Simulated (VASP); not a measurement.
Crystal: GeSe.

```xyz
8
Lattice="11.0031 0.0000 0.0000 0.0000 3.8828 0.0000 0.0000 0.0000 4.4166" Properties=species:S:1:pos:R:3 pbc="T T T"
Ge    1.3699    2.9121    3.9230
Ge    6.8714    2.9121    2.7019
Ge    4.1317    0.9707    1.7147
Ge    9.6333    0.9707    0.4936
Se    9.4043    2.9121    2.2114
Se    3.9028    2.9121   -0.0031
Se    7.1003    0.9707    4.4197
Se    1.5988    0.9707    2.2052
```

```yaml
Program: VASP 6.6.1
Task: relaxation of cell and atoms
Functional: r2SCAN
Dispersion: rVV10
Potentials_or_basis: VASP PAW PBE potentials, release 64 (Ge_d, Se)
Cutoff: 550 eV
k_mesh: 2 × 6 × 6
Occupations: fermi-dirac, width 0.02 eV
Spin: no spin polarisation
```

At the start: pressure -1.1 GPa; volume 23.59 Å³/atom.

Where does the relaxation end?

Over 39 steps the energy falls by 5.3 meV/atom and the volume is 23.73 Å³/atom (+0.6 %); space group Pnma (No. 62, to 0.1 Å) before and after.

Step by step:
```csv
step,energy change (eV),largest force (eV/Å),pressure (GPa),volume (Å³)
1,0.0000,0.2462,-1.11,188.69
2,-0.0191,0.0229,0.78,184.25
3,-0.0214,0.0792,0.29,185.33
4,-0.0259,0.0665,0.25,185.98
5,-0.0345,0.0381,0.16,187.76
6,-0.0363,0.0786,0.05,191.30
7,-0.0380,0.0474,0.09,189.87
8,-0.0383,0.0692,-0.26,191.49
9,-0.0398,0.0141,-0.10,190.71
10,-0.0402,0.0325,0.09,190.14
11,-0.0402,0.0302,0.07,190.21
12,-0.0405,0.0214,0.05,190.18
13,-0.0407,0.0218,0.01,190.12
14,-0.0407,0.0186,0.02,190.13
15,-0.0409,0.0179,-0.01,190.22
16,-0.0411,0.0180,-0.04,190.30
17,-0.0412,0.0203,-0.10,190.46
18,-0.0413,0.0153,-0.06,190.33
19,-0.0413,0.0138,-0.04,190.27
20,-0.0414,0.0209,0.00,190.15
21,-0.0415,0.0193,0.00,190.11
22,-0.0417,0.0144,0.02,189.97
23,-0.0418,0.0082,0.05,189.69
24,-0.0418,0.0074,0.05,189.75
25,-0.0418,0.0144,-0.02,189.90
26,-0.0418,0.0154,-0.04,189.93
27,-0.0419,0.0132,-0.02,189.91
28,-0.0419,0.0127,-0.01,189.90
29,-0.0420,0.0143,0.00,189.88
30,-0.0420,0.0075,0.00,189.85
31,-0.0420,0.0091,0.01,189.84
32,-0.0420,0.0086,-0.01,189.89
33,-0.0421,0.0125,-0.05,189.99
34,-0.0421,0.0119,-0.05,189.97
35,-0.0421,0.0102,-0.03,189.93
36,-0.0422,0.0071,-0.01,189.85
37,-0.0422,0.0065,0.01,189.81
38,-0.0422,0.0048,0.01,189.82
39,-0.0422,0.0037,0.02,189.83
```

Final structure:
```cif
data_structure
_symmetry_space_group_name_H-M 'P 1'
_symmetry_Int_Tables_number 1
_cell_length_a 10.9899
_cell_length_b 3.8031
_cell_length_c 4.5418
_cell_angle_alpha 90.000
_cell_angle_beta 90.000
_cell_angle_gamma 90.000
_cell_volume 189.83
loop_
_atom_site_label
_atom_site_type_symbol
_atom_site_fract_x
_atom_site_fract_y
_atom_site_fract_z
_atom_site_occupancy
Ge1 Ge 0.12468 0.75000 0.88612 1
Ge2 Ge 0.62468 0.75000 0.61388 1
Ge3 Ge 0.37532 0.25000 0.38612 1
Ge4 Ge 0.87532 0.25000 0.11388 1
Se1 Se 0.85155 0.75000 0.48734 1
Se2 Se 0.35155 0.75000 0.01266 1
Se3 Se 0.64845 0.25000 0.98734 1
Se4 Se 0.14845 0.25000 0.51266 1
```

Caveat: the PAW data sets were made with another functional, which shifts forces and pressure a little.

The VASP run behind this (8 atoms in its input) took 2.1 h of wall time on 4 MPI ranks of Intel Xeon 6975P-C (Granite Rapids). Command: `mpirun -np 4 vasp_std > vasp.out`. The host was shared with other jobs, which can slow a run.
